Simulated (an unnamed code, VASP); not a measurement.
## AlN in VASP and in the unnamed code

Contents of POSCAR:

```
AlN
1.0
    0.0000000000      2.1544346900      2.1544346900
    2.1544346900      0.0000000000      2.1544346900
    2.1544346900      2.1544346900      0.0000000000
Al N
1 1
Direct
    0.0000000000      0.0000000000      0.0000000000
    0.5000000000      0.5000000000      0.5000000000
```

INCAR.step1

```
SYSTEM = AlN
PREC = Accurate ; ENCUT = 600
ISMEAR = -1 ; SIGMA = 0.05
LREAL = .FALSE. ; LASPH = .TRUE.
NELM = 100 ; GGA = PE
ALGO = Normal ; EDIFF = 1E-4
LWAVE = .TRUE. ; LCHARG = .FALSE.
```

Contents of INCAR.step2:

```
SYSTEM = AlN
PREC = Accurate ; ENCUT = 600
EDIFF = 1E-6 ; ISMEAR = -1
SIGMA = 0.05 ; LREAL = .FALSE.
LASPH = .TRUE. ; NELM = 100
ALGO = Normal ; ISIF = 3
LWAVE = .FALSE. ; LCHARG = .FALSE.
METAGGA = R2SCAN ; LMIXTAU = .TRUE.
IBRION = 2 ; NSW = 60
EDIFFG = -0.005 ; ISTART = 1
```

Contents of KPOINTS:

```
regular mesh
0
G
  15 15 15
  0 0 0
```

Input for the unnamed code:

```yaml
crystal:
  lattice:
    - [0.0, 2.15443469, 2.15443469]
    - [2.15443469, 0.0, 2.15443469]
    - [2.15443469, 2.15443469, 0.0]
  atoms:
    - { symbol: Al, position: [0.0, 0.0, 0.0] }
    - { symbol: "N", position: [0.5, 0.5, 0.5] }
kpoints:
  mp_grid: { grid: [15, 15, 15] }
scf:
  occupations: { method: fermi_dirac, width: 0.05 }
hamiltonian:
  xc: r2scan
  pseudopotentials: { kind: paw }
output:
  forces: true
  stress: true
relax:
  f_tol: 0.005
  max_steps: 40
  cell: {}
```

Alike in both runs: task relaxation of cell and atoms; functional r2SCAN; k mesh 15 × 15 × 15; occupations fermi-dirac, width 0.05 eV; no spin polarisation.

|  | VASP | unnamed code |
| --- | --- | --- |
| version | VASP 6.6.1 | unnamed code |
| potentials or method | VASP PAW PBE potentials, release 64 (Al, N) | PAW with the unnamed code's default frozen-core files, scalar-relativistic |
| plane-wave cutoff (eV) | 600 | 500 |
| valence electrons in the cell | 8 | 8 |

The unnamed code gave:

```
relaxed volume (Å³/atom)                                     : 8.23
relaxed cell length with the largest relative difference (Å) : 2.855
```

Task: What did VASP give for the same quantities?

Result: Relaxed volume (Å³/atom): 8.21; relaxed cell length with the largest relative difference (Å): 2.853.

VASP's potentials were made for PBE, not for r2SCAN.

Noted on VASP's run: the volume moved by over 15 %.

Time and hardware:

- unnamed code: 9.6 s of wall time on 1 thread of an Intel Xeon Platinum 8488C (Sapphire Rapids), started by `dft run input.yaml --threads 1 --pin off --max-ram 2048MiB --backend cpu --events-out ev --progress --plain --runs-dir out`.

Each run was timed once on a shared host, so it is rough. The unnamed code's time covers its whole relaxation, of 6 steps. The unnamed code was a development build. These times show the scale of the cost.
